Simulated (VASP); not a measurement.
Crystal: Ti.

```
CELL_PARAMETERS angstrom
2.95000 0.00000 0.00000
-1.47500 2.55477 0.00000
0.00000 0.00000 4.68000
ATOMIC_POSITIONS crystal
Ti 0.33333 0.66667 0.25000
Ti 0.66667 0.33333 0.75000
```

```yaml
Program: VASP 6.6.1
Task: relaxation of cell and atoms
Functional: PBE
Dispersion: D4
Potentials_or_basis: VASP PAW PBE potentials, release 64 (Ti_sv)
Cutoff: 500 eV
k_mesh: 11 × 11 × 6
Occupations: fermi-dirac, width 0.1 eV
Spin: no spin polarisation
```

At the start: pressure -3.4 GPa; volume 17.64 Å³/atom.

Task: Where does the relaxation end?

Result: Over 3 steps the energy falls by 6.1 meV/atom and the volume is 17.08 Å³/atom (-3.1 %); space group P6_3/mmc (No. 194, to 0.1 Å) before and after.

Step by step:
| step | energy change (eV) | largest force (eV/Å) | pressure (GPa) | volume (Å³) |
| --- | --- | --- | --- | --- |
| 1 | 0.0000 | 0.0000 | -3.44 | 35.27 |
| 2 | -0.0054 | 0.0000 | 2.78 | 33.37 |
| 3 | -0.0122 | 0.0000 | -0.01 | 34.17 |

Final structure:
```
CELL_PARAMETERS angstrom
2.91967 0.00000 0.00000
-1.45984 2.52851 0.00000
0.00000 0.00000 4.62819
ATOMIC_POSITIONS crystal
Ti 0.33333 0.66667 0.25000
Ti 0.66667 0.33333 0.75000
```

Run time: the PBE+D4 cell relaxation behind this (2 atoms in its input) took 78 s of wall time on one MPI rank of Intel Xeon 8481C. Launch command: `mpirun -np 1 vasp_std > vasp.out`. The host was shared with other jobs.
